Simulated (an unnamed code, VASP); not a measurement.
**Fe in VASP and in the unnamed code**

The input INCAR:

```
ALGO     = Normal         # electronic algorithm
EDIFF    = 1E-6           # SCF threshold, eV
ENCUT    = 600            # plane-wave cutoff, eV
GGA      = PE             # functional
GGA_COMPAT= F            
ISIF     = 2              # what is computed and relaxed
ISMEAR   = 0              # smearing method
ISPIN    = 2              # spin polarisation
LASPH    = T              # aspherical terms in the spheres
LCHARG   = T              # write CHGCAR
LELF     = T              # ELF
LMAXMIX  = 4              # l up to which the mixer works
LORBIT   = 11             # projections on sites
LREAL    = F              # projectors in reciprocal space
LVHAR    = T            
LWAVE    = F              # write WAVECAR
MAGMOM   = 2.43           # initial moments
NBANDS   = 14             # bands
NELM     = 200            # most SCF steps
PREC     = Accurate       # precision mode
SIGMA    = 0.05           # smearing width, eV
```

Contents of KPOINTS:

```
k-points
0
Gamma
  10 10 10
```

File POSCAR:

```
Fe
1.0
   -1.4067770364      1.4067770364      1.4067770364
    1.4067770364     -1.4067770364      1.4067770364
    1.4067770364      1.4067770364     -1.4067770364
Fe
1
Direct
    0.0000000000      0.0000000000      0.0000000000
```

Input for the unnamed code:

```yaml
crystal:
  lattice:
    - [-1.4067770364, 1.4067770364, 1.4067770364]
    - [1.4067770364, -1.4067770364, 1.4067770364]
    - [1.4067770364, 1.4067770364, -1.4067770364]
  atoms:
    - { symbol: Fe, position: [0.0, 0.0, 0.0], spin: 2.43 }
basis:
  ecutwfc: 420
  ecutrho_ratio: 4
kpoints:
  mp_grid: { grid: [10, 10, 10] }
hamiltonian:
  xc: pbe
scf:
  occupations: { method: gaussian, width: 0.05 }
output:
  forces: true
  stress: true
  eigenvalues: true
  populations: true
magnetization:
  spin_polarized: true
```

Alike in both runs: task single point; functional PBE; k mesh 10 × 10 × 10; occupations gaussian, width 0.05 eV; collinear spin.

|  | VASP | unnamed code |
| --- | --- | --- |
| version | VASP 6.6.1 | unnamed code |
| potentials or method | VASP PAW PBE potentials, release 64 (Fe) | scalar-relativistic, plane waves, PAW |
| plane-wave cutoff (eV) | 600 | 420 |
| valence electrons in the cell | 8 | 16 |

|  | VASP | unnamed code | unnamed code less VASP |
| --- | --- | --- | --- |
| gap on the k mesh at the Fermi level (eV) | none | none | - |
| pressure (GPa) | 3.1 | 3.7 | +0.59 |
| net moment per atom (μB) | 2.13 | 2.13 | 0.000 |
| size of the moment on the site where the two differ most (μB) | 2.13 | 2.18 | +0.053 |

Site moments also hang on the region over which each program counts them. A gap of «none» marks a metal or a gap that the smearing closes. With one functional, cell and mesh, what is left measures potentials, basis and numerics. VASP's potentials hold 8 valence electrons a cell and the unnamed code's 16, so a difference there can come from the potentials and not from the codes.
